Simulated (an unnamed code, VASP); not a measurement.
# SnO2: VASP beside the unnamed code

The input INCAR:

```
PREC = Accurate
ENCUT = 520
EDIFF = 1E-6
ISMEAR = 0
SIGMA = 0.05
LREAL = False
LASPH = True
NELM = 80
ALGO = Normal
ISIF = 2
LWAVE = False
LCHARG = False
GGA = PE
IVDW = 12
NBANDS = 35
```

KPOINTS

```
Automatic mesh
0
Gamma
  12 12 4
```

The input POSCAR:

```
SnO2
1.0
    3.0842469749      0.0000000000      0.0000000000
   -1.5421234874      2.6710362318      0.0000000000
    0.0000000000      0.0000000000     10.7529186532
Sn O
2 4
Direct
    0.0000000000      0.0000000000      0.5000000000
    0.0000000000      0.0000000000      0.0000000000
    0.6666666667      0.3333333333      0.4017901367
    0.6666666667      0.3333333333      0.0982098633
    0.3333333333      0.6666666667      0.5982098633
    0.3333333333      0.6666666667      0.9017901367
```

Input for the unnamed code:

```yaml
crystal:
  lattice:
    - [3.0842469749, 0.0, 0.0]
    - [-1.5421234874, 2.6710362318, 0.0]
    - [0.0, 0.0, 10.7529186532]
  atoms:
    - { symbol: Sn, position: [0.0, 0.0, 0.5] }
    - { symbol: Sn, position: [0.0, 0.0, 0.0] }
    - { symbol: O, position: [0.6666666667, 0.3333333333, 0.4017901367] }
    - { symbol: O, position: [0.6666666667, 0.3333333333, 0.0982098633] }
    - { symbol: O, position: [0.3333333333, 0.6666666667, 0.5982098633] }
    - { symbol: O, position: [0.3333333333, 0.6666666667, 0.9017901367] }
basis:
  ecutwfc: 520.0
kpoints:
  mp_grid: { grid: [12, 12, 4] }
hamiltonian:
  xc: pbe
  dispersion: d3bj
scf:
  occupations: { method: gaussian, width: 0.05 }
output:
  forces: true
  stress: true
  eigenvalues: true
```

Alike in both runs: task single point; functional PBE; dispersion D3(BJ); k mesh 12 × 12 × 4; occupations gaussian, width 0.05 eV; no spin polarisation.

```csv
,VASP,unnamed code
version,VASP 6.6.1,unnamed code
potentials or method,"VASP PAW PBE potentials, release 64 (Sn_d, O)","scalar-relativistic, plane waves, PAW"
plane-wave cutoff (eV),520,520
valence electrons in the cell,52,52
```

|  | VASP | unnamed code | unnamed code less VASP |
| --- | --- | --- | --- |
| gap on the k mesh at the Fermi level (eV) | 2.88 | 2.91 | +0.028 |
| least direct gap on the mesh (eV) | 3.34 | 3.37 | +0.022 |
| pressure (GPa) | 12.0 | 11.3 | -0.69 |
| traceless stress, the component that is largest in VASP (GPa) | -10.02 | -9.67 | +0.356 |
| rms of the force components (eV/Å) | 0.182 | 0.149 | -0.0330 |

Atom by atom the forces differ by 0.033 eV/Å (rms over components).

Run times:

- unnamed code: 3 s of wall time on 1 thread of an AMD EPYC 9R45 (Zen 5), started by `dft run input.yaml --threads 1 --pin off --max-ram 2048MiB --backend cpu --events-out ev --progress --plain --runs-dir out`.

Each run was timed once on a host shared with other jobs, which can slow it. A run may also have computed things that aren't shown. The unnamed code was a development build.
